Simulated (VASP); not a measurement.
# P (P4_2/mmc) in VASP: notebook

The runs below take P through single point, with PBE.

All numbers are computed with VASP 6.6.1; they aren't measurements. Logs are shortened: lines on timing, memory, paths and dates and some standing lists are left out, and cuts for length are marked.

## 1. The cell of the first run

Symmetry: P4_2/mmc, No. 131, tetragonal system. Conventional cell: a = 3.422 Å, b = 3.422 Å, c = 8.658 Å, α = 90.00°, β = 90.00°, γ = 90.00°. Within 2.7 Å of P (site symmetry 2mm) lie 3 P at 2.05 Å. Within 2.7 Å of P (site symmetry -4m2) lie 4 P at 2.05 Å.

The cell was generated, and may not be a known phase.

## 2. Single point, PBE

File INCAR:

```
PREC = Accurate ; ENCUT = 520
EDIFF = 1E-6 ; ISMEAR = 0
SIGMA = 0.1 ; LREAL = F
LASPH = T ; NELM = 80
ALGO = Normal ; ISIF = 2
LWAVE = F ; LCHARG = F
GGA = PE ; NBANDS = 24
```

File KPOINTS:

```
Automatic mesh
0
Gamma
  6 6 2
```

File POSCAR:

```
P
1.0
    3.4217912600      0.0000000000      0.0000000000
    0.0000000000      3.4217912600      0.0000000000
    0.0000000000      0.0000000000      8.6579018900
P
6
Direct
    0.0000000000      0.5000000000      0.3813569400
    0.5000000000      0.0000000000      0.1186430600
    0.0000000000      0.5000000000      0.6186430600
    0.5000000000      0.0000000000      0.8813569400
    0.0000000000      0.0000000000      0.7500000000
    0.0000000000      0.0000000000      0.2500000000
```

Potentials or basis: VASP PAW PBE potentials, release 64 (P).

Command:

```sh
cat potpaw_PBE.64/P/POTCAR > POTCAR
mpirun -np 1 vasp_std > vasp.out
```

OUTCAR:

```text
PREC = Accurate
   ENCUT = 520
   EDIFF = 1E-6
   ISMEAR = 0
   LREAL = F
   LASPH = T
   NELM = 80
   ISIF = 2
   GGA = PE

 ion  position               nearest neighbor table
   1  0.000  0.500  0.381-   3 2.05   6 2.05   6 2.05
   2  0.500  0.000  0.119-   4 2.05   6 2.05   6 2.05
   3  0.000  0.500  0.619-   1 2.05   5 2.05   5 2.05
   4  0.500  0.000  0.881-   2 2.05   5 2.05   5 2.05
   5  0.000  0.000  0.750-   3 2.05   4 2.05   3 2.05   4 2.05
   6  0.000  0.000  0.250-   1 2.05   2 2.05   1 2.05   2 2.05

  LATTYP: Found a simple tetragonal cell.
 ALAT       =     3.4217912600
 C/A-ratio  =     2.5302250290

  Lattice vectors:

 A1 = (   3.4217912600,   0.0000000000,   0.0000000000)
 A2 = (   0.0000000000,   3.4217912600,   0.0000000000)
 A3 = (   0.0000000000,   0.0000000000,   8.6579018900)

Analysis of symmetry for initial positions (statically):
=====================================================================
 Subroutine PRICEL returns:
 Original cell was already a primitive cell.

 Routine SETGRP: Setting up the symmetry group for a
 simple tetragonal supercell.

 Subroutine GETGRP returns: Found 16 space group operations
 (whereof  8 operations were pure point group operations)
 out of a pool of 16 trial point group operations.

The static configuration has the point symmetry D_2h.
 The point group associated with its full space group is D_4h.

Analysis of symmetry for dynamics (positions and initial velocities):
=====================================================================
 Subroutine PRICEL returns:
 Original cell was already a primitive cell.

 Routine SETGRP: Setting up the symmetry group for a
 simple tetragonal supercell.

 Subroutine GETGRP returns: Found 16 space group operations
 (whereof  8 operations were pure point group operations)
 out of a pool of 16 trial point group operations.

The dynamic configuration has the point symmetry D_2h.
 The point group associated with its full space group is D_4h.

 Subroutine INISYM returns: Found 16 space group operations
 (whereof  8 operations are pure point group operations),
 and found     1 'primitive' translations

----------------------------------------------------------------------------------------

                                     Primitive cell

  volume of cell :     101.3724

  direct lattice vectors                    reciprocal lattice vectors
     3.421791260  0.000000000  0.000000000     0.292244595  0.000000000  0.000000000
     0.000000000  3.421791260  0.000000000     0.000000000  0.292244595  0.000000000
     0.000000000  0.000000000  8.657901890     0.000000000  0.000000000  0.115501424

  length of vectors
     3.421791260  3.421791260  8.657901890     0.292244595  0.292244595  0.115501424

  position of ions in fractional coordinates (direct lattice)
     0.000000000  0.500000000  0.381356940
     0.500000000  0.000000000  0.118643060
     0.000000000  0.500000000  0.618643060
     0.500000000  0.000000000  0.881356940
     0.000000000  0.000000000  0.750000000
     0.000000000  0.000000000  0.250000000

  ion indices of the primitive-cell ions
   primitive index   ion index
                 1           1
                 2           2
                 3           3
                 4           4
                 5           5
                 6           6

----------------------------------------------------------------------------------------

 KPOINTS: Automatic mesh

Automatic generation of k-mesh.
 Grid dimensions read from file:
 generate k-points for:    6    6    2

 Generating k-lattice:

  Cartesian coordinates                     Fractional coordinates (reciprocal lattice)
     0.048707432  0.000000000  0.000000000     0.166666667  0.000000000  0.000000000
     0.000000000  0.048707432  0.000000000     0.000000000  0.166666667  0.000000000
     0.000000000  0.000000000  0.057750712     0.000000000  0.000000000  0.500000000

  Length of vectors
     0.048707432  0.048707432  0.057750712

  Shift w.r.t. Gamma in fractional coordinates (k-lattice)
     0.000000000  0.000000000  0.000000000

 Subroutine IBZKPT returns following result:
 ===========================================

 Found     20 irreducible k-points:

 Following reciprocal coordinates:
            Coordinates               Weight
  0.000000  0.000000  0.000000      1.000000
  0.166667  0.000000  0.000000      4.000000
  0.333333  0.000000  0.000000      4.000000
  0.500000  0.000000  0.000000      2.000000
  0.166667  0.166667  0.000000      4.000000
  0.333333  0.166667  0.000000      8.000000
[... 12 lines left out ...]
  0.500000  0.333333  0.500000      4.000000
  0.500000  0.500000  0.500000      1.000000
   k-points           NKPTS =     20   k-points in BZ     NKDIM =     20   number of bands    NBANDS=     24
   number of dos      NEDOS =    301   number of ions     NIONS =      6
   total plane-waves  NPLWV =  50176
   dimension x,y,z NGX =    28 NGY =   28 NGZ =   64
   dimension x,y,z NGXF=    56 NGYF=   56 NGZF=  128
   ions per type =               6
   NGX,Y,Z   is equivalent  to a cutoff of  13.60, 13.60, 12.29 a.u.
   NGXF,Y,Z  is equivalent  to a cutoff of  27.21, 27.21, 24.58 a.u.
 SYSTEM =  unknown system
   PREC   = accura    normal or accurate (medium, high low for compatibility)
   ISTART =      0    job   : 0-new  1-cont  2-samecut
   ICHARG =      2    charge: 1-file 2-atom 10-const
   ISPIN  =      1    spin polarized calculation?
   LNONCOLLINEAR =      F non collinear calculations
   LSORBIT =      F    spin-orbit coupling
   LASPH  =      T    aspherical Exc in radial PAW
   ENCUT  =  520.0 eV  38.22 Ry    6.18 a.u.   6.36  6.36 16.10*2*pi/ulx,y,z
   NELM   =     80;   NELMIN=  2; NELMDL= -5     # of ELM steps
   EDIFF  = 0.1E-05   stopping-criterion for ELM
   LREAL  =      F    real-space projection
   EDIFFG = 0.1E-04   stopping-criterion for IOM
   NSW    =      0    number of steps for IOM
   IBRION =     -1    ionic relax: 0-MD 1-quasi-New 2-CG
   NFREE  =      0    steps in history (QN), initial steepest desc. (CG)
   ISIF   =      2    stress and relaxation
   ISYM   =      2    0-nonsym 1-usesym 2-fastsym
   POTIM  = 0.5000    time-step for ionic-motion
   TEBEG  =    0.0;   TEEND  =   0.0 temperature during run
   PSTRESS=    0.0 pullay stress
   NELECT =      30.0000    total number of electrons
   NUPDOWN=      -1.0000    fix difference up-down
   EMIN   =  10.00;   EMAX   =-10.00  energy-range for DOS
   EFERMI =   0.00;   METHOD = LEGACY
   ISMEAR =     0;   SIGMA  =   0.10  broadening in eV -4-tet -1-fermi 0-gaus
   EFERMI_NEDOS =   21; number of points for ismear=-14 and -15
   IALGO  =     38    algorithm
   IMIX   =      4    mixing-type and parameters
     AMIX     =   0.40;   BMIX     =  1.00
     AMIX_MAG =   1.60;   BMIX_MAG =  1.00
  volume/ion in A,a.u.               =      16.90       114.02
  Fermi-wavevector in a.u.,A,eV,Ry     =   1.090960  2.061615 16.193558  1.190193
  Thomas-Fermi vector in A             =   2.227195
   LORBIT       =      0    0 simple, 1 ext, 2 COOP (PROOUT), +10 PAW based schemes
   GGA     = PE    functional components
   LHFCALC =     F    Hartree Fock is set to
   AEXX    =    0.0000 exact exchange contribution
   IVDW    =     0    specifies the selected vdW correction
   LEPSILON=     F    determine dielectric tensor
   LRPA    =     F    only Hartree local field effects (RPA)
 non-spin polarized calculation
 Gauss-broadening in eV      SIGMA  =   0.10
  energy-cutoff  :      520.00
  volume of cell :      101.37
 maximum number of plane-waves:      2745
 NGX is ok and might be reduce to    28

 number of electron      30.0000000 magnetization

 Free energy of the ion-electron system (eV)
  ---------------------------------------------------
  ext. energy  EPLUGINS =         0.00000000
  ---------------------------------------------------
  free energy    TOTEN  =       -26.36134906 eV

  energy without entropy =      -26.34843334  energy(sigma->0) =      -26.35489120

 E-fermi :   8.0636     XC(G=0): -10.2078

 val. band max:        8.0581286064   @ k =   0.3333   0.1667   0.0000
 cond. band min:       8.1185086234   @ k =   0.3333   0.0000   0.5000
 fundamental gap:      0.0603800170
 Fermi energy:         8.0636356070

 k-point     1 :       0.0000    0.0000    0.0000
  band No.  band energies     occupation
      1      -9.5042      2.00000
      2      -8.6553      2.00000
      3      -6.4194      2.00000
      4      -2.8317      2.00000
      5      -2.1155      2.00000
      6       1.5207      2.00000
[... 16 lines left out ...]
     23      11.8069      0.00000
     24      11.8958      0.00000

 k-point     2 :       0.1667    0.0000    0.0000
  band No.  band energies     occupation
      1      -9.2542      2.00000
      2      -8.4018      2.00000
      3      -6.2968      2.00000
      4      -2.8594      2.00000
      5      -2.2534      2.00000
      6       0.3338      2.00000
[... 16 lines left out ...]
     23      12.0894      0.00000
     24      13.4457      0.00000

 k-point     3 :       0.3333    0.0000    0.0000
  band No.  band energies     occupation
      1      -8.6008      2.00000
      2      -7.7401      2.00000
      3      -6.1144      2.00000
      4      -3.4066      2.00000
      5      -3.0926      2.00000
      6      -0.4291      2.00000
[... 16 lines left out ...]
     23      12.9636      0.00000
     24      13.3237      0.00000
[... 406 lines left out ...]
 k-point    19 :       0.5000    0.3333    0.5000
  band No.  band energies     occupation
      1      -6.8968      2.00000
      2      -6.2557      2.00000
      3      -5.7386      2.00000
      4      -4.1174      2.00000
      5      -3.6043      2.00000
      6      -2.3926      2.00000
[... 16 lines left out ...]
     23      13.4432      0.00000
     24      13.8412      0.00000

 k-point    20 :       0.5000    0.5000    0.5000
  band No.  band energies     occupation
      1      -5.5721      2.00000
      2      -5.5721      2.00000
      3      -5.5448      2.00000
      4      -5.5448      2.00000
      5      -3.4027      2.00000
      6      -3.4027      2.00000
[... 16 lines left out ...]
     23      13.9271      0.00000
     24      13.9271      0.00000

------------------------ aborting loop because EDIFF is reached ----------------------------------------

  FORCE on cell =-STRESS in cart. coord.  units (eV):
  Direction    XX          YY          ZZ          XY          YZ          ZX
  --------------------------------------------------------------------------------------
  -------------------------------------------------------------------------------------
  Total       13.0004975     13.0004975     20.4435610      0.0000000      0.0000000      0.0000000
  in kB      205.4711574    205.4711574    323.1078014      0.0000000      0.0000000      0.0000000
  external PRESSURE =     244.6833721 kB  Pullay stress =       0.0000000 kB

 VOLUME and BASIS-vectors are now :
 -----------------------------------------------------------------------------
  energy-cutoff  :      520.00
  volume of cell :      101.37
      direct lattice vectors                 reciprocal lattice vectors
     3.421791260  0.000000000  0.000000000     0.292244595  0.000000000  0.000000000
     0.000000000  3.421791260  0.000000000     0.000000000  0.292244595  0.000000000
     0.000000000  0.000000000  8.657901890     0.000000000  0.000000000  0.115501424

 POSITION                                       TOTAL-FORCE (eV/Angst)
 -----------------------------------------------------------------------------------
      0.00000      1.71090      3.30175        -0.000000      0.000000      0.816806
      1.71090      0.00000      1.02720         0.000000     -0.000000     -0.816806
      0.00000      1.71090      5.35615        -0.000000      0.000000     -0.816806
      1.71090      0.00000      7.63070        -0.000000      0.000000      0.816806
      0.00000      0.00000      6.49343         0.000000      0.000000      0.000000
      0.00000      0.00000      2.16448        -0.000000      0.000000     -0.000000
 -----------------------------------------------------------------------------------
    total drift:                               -0.000000     -0.000000      0.000000

  FREE ENERGIE OF THE ION-ELECTRON SYSTEM (eV)
  ---------------------------------------------------
  free  energy   TOTEN  =       -26.3613490574 eV

  energy  without entropy=      -26.3484333362  energy(sigma->0) =      -26.35489120
```

Wall time 40 s (1 thread of Oxide Virtual Turin-like, shared host); peak memory 0.17 GiB.

Results:

- Free energy: -26.3613 eV
- Pressure: 24.5 GPa
- Largest force: 0.817 eV/Å
- Band gap on the k mesh: zero (bands 15 and 16 overlap by 1.86 eV)

Forces on the atoms (eV/Å):
```
P    0.000  0.000  0.817
P    0.000  0.000 -0.817
P    0.000  0.000 -0.817
P    0.000  0.000  0.817
P    0.000  0.000  0.000
P    0.000  0.000  0.000
```

Levels at points of the mesh, in eV from the Fermi level:
```csv
k point,band 11,band 12,band 13,band 14,band 15,band 16,band 17,band 18,band 19,band 20
"(0.00, 0.00, 0.00)",-2.11,-2.11,-1.92,-1.64,-1.36,-0.99,0.57,0.57,1.20,2.47
"(0.50, 0.00, 0.00)",-4.59,-3.61,-1.61,-0.68,-0.05,0.46,0.90,1.27,1.91,2.07
"(0.50, 0.50, 0.00)",-5.82,-4.18,-3.92,-1.06,-0.90,-0.90,-0.03,0.82,0.82,3.13
"(0.00, 0.00, 0.50)",-1.78,-1.78,-1.59,-1.59,-0.70,-0.70,-0.57,-0.57,1.90,1.90
"(0.50, 0.00, 0.50)",-5.39,-1.86,-1.61,-1.24,-0.57,0.31,0.31,0.43,1.45,3.48
"(0.50, 0.50, 0.50)",-5.38,-5.38,-1.93,-1.93,-1.45,-1.45,0.88,0.88,2.29,2.29
```

Caveat: the k points lie up to 0.36 Å⁻¹ apart, too coarse for converged energies and pressures of a metal.

## 3. Single point, PBE

This run uses another cell than the first one, of 23.71 Å³/atom.

File INCAR:

```
SYSTEM = P
PREC = Accurate
ENCUT = 520
EDIFF = 1E-6
ISMEAR = 0
SIGMA = 0.1
LREAL = .FALSE.
LASPH = .TRUE.
NELM = 80
ALGO = Fast
ISIF = 2
LWAVE = .FALSE.
LCHARG = .FALSE.
GGA = PE
NBANDS = 24
```

File KPOINTS:

```
Automatic mesh
0
G
  6 6 2
  0 0 0
```

File POSCAR:

```
P
1.0
    3.2069561001      0.0000000000      0.0000000000
    0.0000000000      3.2069561001      0.0000000000
    0.0000000000      0.0000000000     13.8303422847
P
6
Direct
    0.0000000000      0.5000000000      0.3576824224
    0.5000000000      0.0000000000      0.1423175776
    0.0000000000      0.5000000000      0.6423175776
    0.5000000000      0.0000000000      0.8576824224
    0.0000000000      0.0000000000      0.7500000000
    0.0000000000      0.0000000000      0.2500000000
```

Potentials or basis: VASP PAW PBE potentials, release 64 (P).

Command:

```sh
cat potpaw_PBE.64/P/POTCAR > POTCAR
mpirun -np 1 vasp_std > vasp.out
```

It took 57 s on 1 thread of Oxide Virtual Turin-like, shared host; peak memory 0.2 GiB.

Results (log left out):

```yaml
Free_energy: -30.6625 eV
Pressure: -0.2 GPa
Largest_force: 0.083 eV/Å
Band_gap_on_the_k_mesh: zero (bands 15 and 16 overlap by 3.41 eV)
```

Forces on the atoms (eV/Å):
```
P    0.000  0.000 -0.083
P    0.000  0.000  0.083
P    0.000  0.000  0.083
P    0.000  0.000 -0.083
P    0.000  0.000  0.000
P    0.000  0.000  0.000
```

Stress tensor (GPa, compression positive):
```
-0.22  0.00  0.00
 0.00 -0.22  0.00
 0.00  0.00 -0.10
```

Levels at points of the mesh, in eV from the Fermi level:
```
           k point  band 10  band 11  band 12  band 13  band 14  band 15  band 16  band 17  band 18  band 19
(0.00, 0.00, 0.00)    -3.33    -3.33    -2.43     0.64     0.64     0.70     0.70     1.13     1.14     1.31
(0.50, 0.00, 0.00)    -3.57    -2.78    -2.50    -2.49    -2.26     0.95     1.68     1.72     1.93     2.71
(0.50, 0.50, 0.00)    -3.81    -3.65    -3.59    -3.49    -3.49    -2.14    -1.99     0.40     0.77     1.50
(0.00, 0.00, 0.50)    -3.33    -2.98    -2.98     0.66     0.66     0.68     0.68     1.13     1.13     1.58
(0.50, 0.00, 0.50)    -3.62    -2.65    -2.50    -2.49    -2.40     1.32     1.50     1.68     1.72     2.72
(0.50, 0.50, 0.50)    -3.81    -3.62    -3.62    -3.49    -3.49    -2.06    -2.06     0.57     0.57     1.55
```

Caveat: this functional lacks dispersion, which binds layers or chains, so the pressure and a relaxed spacing across them are unreliable.

The gap in the log of VASP goes by the Fermi energy; the results here count the filled bands.